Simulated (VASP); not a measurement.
**KPrBr4: relaxation of shape and atoms at fixed volume with PBE**

KPrBr4:

```
CELL_PARAMETERS angstrom
5.28253 0.00000 0.00000
0.00000 5.28253 0.00000
0.00000 0.00000 8.23954
ATOMIC_POSITIONS crystal
K 0.50000 0.50000 0.50000
Pr 0.00000 0.00000 0.00000
Br 0.50000 0.00000 0.78449
Br 0.00000 0.50000 0.21551
Br 0.50000 0.00000 0.21551
Br 0.00000 0.50000 0.78449
```

| Item | Value |
| --- | --- |
| Program | VASP 6.6.1 |
| Task | relaxation of shape and atoms at fixed volume |
| Functional | PBE |
| Potentials or basis | VASP PAW PBE potentials, release 64 (K_sv, Pr_3, Br), 4f in core |
| Cutoff | 500 eV |
| k mesh | 6 × 6 × 4 |
| Occupations | gaussian, width 0.02 eV |
| Spin | no spin polarisation |
| Dipole correction | no |
| Further INCAR settings | ALGO = Normal; EDIFF = 1e-07; IBRION = 2; EDIFFG = -0.01; NSW = 50; ISIF = 4 |

```yaml
Energy_gained_by_relaxing: 1.7 meV/atom
Ionic_steps: 6
Pressure_after_relaxing: -1.6 GPa
Band_gap_on_the_k_mesh: 2.64 eV (least direct gap 2.85 eV)
```

The path:
```tsv
step	energy change (eV)	largest force (eV/Å)	pressure (GPa)	volume (Å³)
1	0.0000	0.1136	-1.98	229.93
2	-0.0026	0.0957	-1.93	229.93
3	-0.0080	0.0405	-1.79	229.93
4	-0.0079	0.0749	-1.50	229.93
5	-0.0098	0.0154	-1.66	229.93
6	-0.0103	0.0018	-1.65	229.93
```

Final structure:
```
K Pr Br
1.0
     5.25031    0.00000    0.00000
     0.00000    5.25031    0.00000
     0.00000    0.00000    8.34098
K Pr Br
1 1 4
Cartesian
  2.6252 2.6252 4.1705
  0.0000 0.0000 0.0000
  2.6252 5.2503 6.5822
  5.2503 2.6252 1.7588
  2.6252 5.2503 1.7588
  0.0000 2.6252 6.5822
```

Levels at points of the mesh, in eV from the valence-band top:
```tsv
k point	band 21	band 22	band 23	band 24	band 25	band 26	band 27	band 28
(0.00, 0.00, 0.00)	-0.65	-0.61	-0.61	-0.55	2.64	2.82	3.67	4.47
(0.50, 0.00, 0.00)	-1.31	-1.21	-1.02	-0.83	2.71	3.32	3.83	4.13
(0.50, 0.50, 0.00)	-1.07	-0.61	-0.21	0.00	2.85	3.10	3.53	3.53
(0.00, 0.00, 0.50)	-0.66	-0.66	-0.58	-0.58	2.69	2.82	4.74	4.78
(0.50, 0.00, 0.50)	-1.39	-1.35	-1.17	-1.03	2.75	3.31	3.74	4.50
(0.50, 0.50, 0.50)	-1.25	-0.62	-0.18	-0.03	2.92	3.26	3.47	3.47
```

Wall time 5.5 min on 1 thread of Intel(R) Xeon(R) 6975P-C (Granite Rapids) (shared host), peak memory 0.44 GiB.

Caveat: spin-orbit coupling is left out, which moves the levels of the heavy elements; the 4f electrons are frozen in the core, so they carry no moment and show no levels. Spin polarisation is off, so any magnetic state and its effect on volume and gap are missing.
